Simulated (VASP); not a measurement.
Set up this calculation in VASP 6.6.1, as the native input.

* Task: single point
* Functional: PBEsol
* Potentials or basis: VASP PAW PBE potentials, release 64 (Mo_sv)
* Cutoff: 520 eV
* k mesh: 18 × 18 × 18
* Occupations: gaussian, width 0.15 eV
* Spin: no spin polarisation
* Dipole correction: no
* Further INCAR settings: ALGO = Fast; EDIFF = 1e-07; NBANDS = 13

The structure of Mo lies in POSCAR:

```
Mo
1.0
    2.7355103972      0.0000000000      0.0000000000
   -1.3677551986      2.3690214963      0.0000000000
    0.0000000000      0.0000000000      2.6190602175
Mo
1
Direct
    0.0000000000      0.0000000000      0.5000000000
```

This isn't the form of Mo at room conditions, which is bcc.

This cell differs from its parent crystal: strain +0.000 along x and y, +0.025 along z.

These files were run (other wordings do the same):

INCAR

```
SYSTEM = Mo
ALGO = Fast
EDIFF = 1E-7
ENCUT = 520
GGA = PS
ISIF = 2
ISMEAR = 0
LASPH = .TRUE.
LCHARG = .FALSE.
LREAL = .FALSE.
LWAVE = .FALSE.
NBANDS = 13
NELM = 80
PREC = Accurate
SIGMA = 0.15
```

KPOINTS

```
k-points
0
G
  18 18 18
  0 0 0
```

Potentials or basis: VASP PAW PBE potentials, release 64 (Mo_sv).

Run with:

```console
$ cat potpaw_PBE.64/Mo_sv/POTCAR > POTCAR
$ mpirun -np 1 vasp_std > vasp.out
```

Results of the run:

```json
{
 "Pressure": "-8.0 GPa",
 "Band gap on the k mesh": "zero (bands 7 and 8 overlap by 1.62 eV)"
}
```

Caveat: the cell differs from its parent crystal (strain +0.000 along x and y, +0.025 along z); the stress differs along the axes, from -17 to -3 GPa; the PAW data sets were made with another functional, which shifts forces and pressure a little.

Wall time 35 s on 1 thread of Intel(R) Xeon(R) Platinum 8559C (Emerald Rapids), with other jobs on the host, peak memory 0.18 GiB.
